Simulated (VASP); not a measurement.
# Bi: single point with PBEsol

Bi:

```xyz
1
Lattice="-2.0151 2.0151 2.0151 2.0151 -2.0151 2.0151 2.0151 2.0151 -2.0151" Properties=species:S:1:pos:R:3 pbc="T T T"
Bi    0.0000    0.0000    0.0000
```

This isn't the form of Bi at room conditions, which is rhombohedral.

* Program: VASP 6.6.1
* Task: single point
* Functional: PBEsol
* Potentials or basis: VASP PAW PBE potentials, release 64 (Bi_d)
* Cutoff: 500 eV
* k mesh: 16 × 16 × 16
* Occupations: gaussian, width 0.3 eV
* Spin: no spin polarisation
* Dipole correction: no
* Further INCAR settings: ALGO = Normal; EDIFF = 1e-06; NBANDS = 14

```
Pressure               : -4.2 GPa
Band gap on the k mesh : zero (an odd number of electrons rules out a gap without spin polarisation)
```

Levels at points of the mesh, in eV from the Fermi level:
| k point | band 4 | band 5 | band 6 | band 7 | band 8 | band 9 | band 10 | band 11 |
| --- | --- | --- | --- | --- | --- | --- | --- | --- |
| (0.00, 0.00, 0.00) | -22.80 | -22.80 | -13.19 | 4.77 | 4.77 | 4.77 | 8.48 | 10.47 |
| (0.50, 0.00, 0.00) | -22.80 | -22.73 | -10.41 | -4.78 | 1.49 | 3.31 | 5.79 | 7.45 |
| (0.50, 0.50, 0.50) | -22.74 | -22.74 | -8.52 | -1.69 | -1.69 | -1.69 | 3.57 | 3.57 |

Run time: 87 s on 1 thread of Intel Xeon 8481C, on a shared host, peak memory 0.19 GiB.

Caveat: the cell stands under tension; so wide a smearing shifts energies and pressures; the PAW data sets were made with another functional, which shifts forces and pressure a little; spin-orbit coupling is left out, which moves the levels of the heavy elements.
